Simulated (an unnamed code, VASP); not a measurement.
Zr2B in VASP and in the unnamed code

```
Zr B
1.0
     1.71445    0.98984    5.41404
    -1.71445    0.98984    5.41404
     0.00000   -1.97967    5.41404
Zr B
2 1
Direct
  0.24615 0.24615 0.24615
  0.42059 0.42059 0.42059
  0.99996 0.99996 0.99996
```

Alike in both runs: task relaxation of cell and atoms; functional PBE; k mesh 15 × 15 × 15; occupations gaussian, width 0.1 eV; no spin polarisation.

|  | VASP | unnamed code |
| --- | --- | --- |
| version | VASP 6.6.1 | unnamed code |
| potentials or method | VASP PAW PBE potentials, release 64 (Zr_sv, B), cutoff 600 eV | scalar-relativistic, plane waves, PAW |
| valence electrons in the cell | 27 | 27 |

The unnamed code gave:

```
gap on the k mesh at the Fermi level, each at its own relaxed structure (eV) : none
relaxed volume (Å³/atom)                                                     : 18.38
relaxed cell length with the largest relative difference (Å)                 : 5.763
```

Problem. Estimate VASP's values.

Solution. gap on the k mesh at the Fermi level, each at its own relaxed structure (eV): none; relaxed volume (Å³/atom): 18.39; relaxed cell length with the largest relative difference (Å): 5.764.

A gap of «none» marks a metal or a gap that the smearing closes.

Time and hardware:

- unnamed code: 276 s of wall time on 1 thread (processor not recorded), started by `dft run input.yaml --threads 1 --pin off --max-ram 2560MiB --backend cpu --events-out ev --progress --plain --runs-dir out`.

Each run was timed once on a host shared with other jobs, which can slow it. The unnamed code's time covers its whole relaxation, of 4 steps. The unnamed code was a development build.
